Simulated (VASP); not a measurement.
Input of a VASP 6.6.1 run:

INCAR

```
SYSTEM = As2S
PREC = Accurate
ENCUT = 500
EDIFF = 1E-7
ISMEAR = 0
SIGMA = 0.1
LREAL = .FALSE.
LASPH = .TRUE.
NELM = 120
ALGO = Normal
ISIF = 3
LWAVE = .FALSE.
LCHARG = .FALSE.
GGA = PE
IBRION = 2
NSW = 100
EDIFFG = -0.01
GGA_COMPAT = .FALSE.
NELMIN = 4
```

KPOINTS

```
regular mesh
0
G
  12 12 12
  0 0 0
```

Contents of POSCAR:

```
As2S
1.0
    0.0000000000      3.1655267082      3.1655267082
    3.1655267082      0.0000000000      3.1655267082
    3.1655267082      3.1655267082      0.0000000000
As S
2 1
Direct
    0.2500000000      0.2500000000      0.2500000000
    0.7500000000      0.7500000000      0.7500000000
    0.0000000000      0.0000000000      0.0000000000
```

Potentials or basis: VASP PAW PBE potentials, release 64 (As, S).

Launch:

```bash
$ cat potpaw_PBE.64/As/POTCAR potpaw_PBE.64/S/POTCAR > POTCAR
$ mpirun -np 1 vasp_std > vasp.out
```

Question: Estimate the space group after relaxing (to 0.1 Å).

Answer: Fm-3m (No. 225).

Question: What does it give for the relaxed volume?

Answer: 20.89 Å³/atom.

Question: What does it give for the band gap on the k mesh?

Answer: Zero (bands 8 and 9 overlap by 4.65 eV).

Question: Estimate the relaxed cell.

Answer: a = 4.459 Å, b = 4.459 Å, c = 4.459 Å, α = 60.00°, β = 60.00°, γ = 60.00°.

The path:
| step | energy change (eV) | largest force (eV/Å) | pressure (GPa) | volume (Å³) |
| --- | --- | --- | --- | --- |
| 1 | 0.0000 | 0.0000 | -0.73 | 63.44 |
| 2 | -0.0017 | 0.0000 | 0.12 | 62.56 |
| 3 | -0.0018 | 0.0000 | 0.00 | 62.68 |

Time and hardware: the PBE cell relaxation behind this (3 atoms in its input) took 1.9 min of wall time on one MPI rank of Intel Xeon 8481C. The host was shared with other jobs.
